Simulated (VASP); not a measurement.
## BaTiO3: single point with PBE+U

The system is BaTiO3.

```
CELL_PARAMETERS angstrom
8.18192 0.00000 0.00000
0.00000 4.09096 0.00000
0.00000 0.00000 4.09096
ATOMIC_POSITIONS crystal
Ba 0.00000 0.00000 0.00000
Ba 0.50000 0.00000 0.00000
Ti 0.25000 0.50000 0.50000
Ti 0.75000 0.50000 0.50000
O 0.25000 0.50000 0.00000
O 0.75000 0.50000 0.00000
O 0.00000 0.50000 0.50000
O 0.50000 0.50000 0.50000
O 0.25000 0.00000 0.50000
O 0.75000 0.00000 0.50000
```

- Program: VASP 6.6.1
- Task: single point
- Functional: PBE
- Potentials or basis: VASP PAW PBE potentials, release 64 (Ba_sv, Ti_sv, O)
- Cutoff: 600 eV
- k mesh: 3 × 6 × 6
- Occupations: fermi-dirac, width 0.1 eV
- Spin: no spin polarisation
- Hubbard terms: Ti d U = 5.3 eV, J = 0.55 eV
- Dipole correction: no
- LDAUTYPE: 1
- Hund's J: 0.55
- Further INCAR settings: ALGO = Normal; EDIFF = 1e-06; NBANDS = 51

* Pressure: -3.4 GPa
* Band gap on the k mesh: 2.15 eV

Levels at points of the mesh, in eV from the valence-band top:
| k point | band 36 | band 37 | band 38 | band 39 | band 40 | band 41 | band 42 | band 43 | band 44 | band 45 |
| --- | --- | --- | --- | --- | --- | --- | --- | --- | --- | --- |
| (0.00, 0.00, 0.00) | -0.79 | -0.79 | -0.25 | -0.25 | -0.25 | 2.15 | 2.15 | 2.15 | 2.31 | 3.52 |
| (0.00, 0.50, 0.00) | -0.92 | -0.92 | -0.79 | -0.79 | -0.08 | 2.31 | 3.53 | 3.66 | 3.66 | 3.68 |
| (0.00, 0.50, 0.50) | -0.92 | -0.08 | 0.00 | 0.00 | 0.00 | 3.68 | 3.68 | 4.08 | 4.23 | 4.27 |

Eigenvalues of the final occupation matrices:
| site | spin | trace | eigenvalues |
| --- | --- | --- | --- |
| site 3 d | 1 | 0.74 | 0.10 0.10 0.10 0.22 0.22 |
| site 3 d | 2 | 0.74 | 0.10 0.10 0.10 0.22 0.22 |
| site 4 d | 1 | 0.74 | 0.10 0.10 0.10 0.22 0.22 |
| site 4 d | 2 | 0.74 | 0.10 0.10 0.10 0.22 0.22 |

Run time: 6.3 min on 1 thread of Oxide Virtual Turin-like Processor (shared host), peak memory 0.34 GiB.

Caveat: the cell stands under tension; spin-orbit coupling is left out, which moves the levels of the heavy elements. A k mesh can miss the band edges.
